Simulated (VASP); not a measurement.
Write the native input for VASP 6.6.1 that does the following.

| Item | Value |
| --- | --- |
| Task | single point |
| Functional | PBEsol |
| Potentials or basis | VASP PAW PBE potentials, release 64 (Br, Cl, La, O) |
| Cutoff | 520 eV |
| k mesh | 1 × 1 × 1 |
| Occupations | gaussian, width 0.1 eV |
| Spin | no spin polarisation |
| Dipole correction | no |
| Further INCAR settings | LREAL = Auto; ALGO = Normal; EDIFF = 1e-07; NBANDS = 114 |

The structure of La4BrCl3O4 lies in POSCAR:

```
La4BrCl3O4
1.0
    8.1187765177      0.0000000000      0.0000000000
    0.0000000000      8.1187765177      0.0000000000
    0.0000000000      0.0000000000      8.1187765177
Br Cl La O
2 6 8 8
Direct
    1.0034374000      0.5804917760      0.5655355816
    0.3463032877      0.4661405560      0.2778097162
    0.2779213093      0.1696978599     -0.0847659741
   -0.0627904955     -0.0479968871      0.4979422689
    0.6057873362      0.5732303371     -0.0182862528
    0.0691091815      0.6898209340      0.9070043970
    0.6431079841      0.4914373479      0.6002505414
    0.4852906089      0.8267818415      0.6766741255
    0.5767790245      0.7423102467      0.3060022646
    0.6083496681      0.1437797921      0.1547868693
    0.3212512371      0.4909647397      0.7813302886
    0.7680830956      0.8731919132      0.8598036890
   -0.0246967015      0.2973785514      0.3585981205
    0.8888665656      0.3451676486      0.9139369687
    0.0807821226      0.7713645013      0.2361150102
    0.5051367027      0.1613703736      0.5703407391
    0.7133068619      0.2447515331      0.3762190021
   -0.0902884811      0.1515767797      0.0972268418
    0.3329563259      0.8092970641      0.1816350034
    0.6972772298      0.1367074211      0.8204935787
    0.2670507059      0.3265892335      0.6090087576
    0.5013231971      0.9973784821      0.3637856016
    0.9445511874      0.4973479675      0.1618367000
    0.7546008917      0.8487702531      0.1380422281
```

One way to write it, as run:

INCAR

```
PREC = Accurate
ENCUT = 520
EDIFF = 1E-7
ISMEAR = 0
SIGMA = 0.1
LREAL = Auto
LASPH = True
NELM = 100
ALGO = Normal
ISIF = 2
LWAVE = False
LCHARG = False
GGA = PS
NBANDS = 114
```

KPOINTS

```
Automatic mesh
0
Gamma
  1 1 1
```

Potentials or basis: VASP PAW PBE potentials, release 64 (Br, Cl, La, O).

Launch:

```bash
$ cat potpaw_PBE.64/Br/POTCAR potpaw_PBE.64/Cl/POTCAR potpaw_PBE.64/La/POTCAR potpaw_PBE.64/O/POTCAR > POTCAR
$ mpirun -np 1 vasp_gam > vasp.out
```

Results of the run:

The pressure is 2.1 GPa and the largest force is 1.756 eV/Å.

Caveat: the k points lie up to 0.77 Å⁻¹ apart; the PAW data sets were made with another functional, which shifts forces and pressure a little.

It took 3.2 min on 1 thread of Intel(R) Xeon(R) 6975P-C (Granite Rapids) (shared host), peak memory 0.5 GiB.
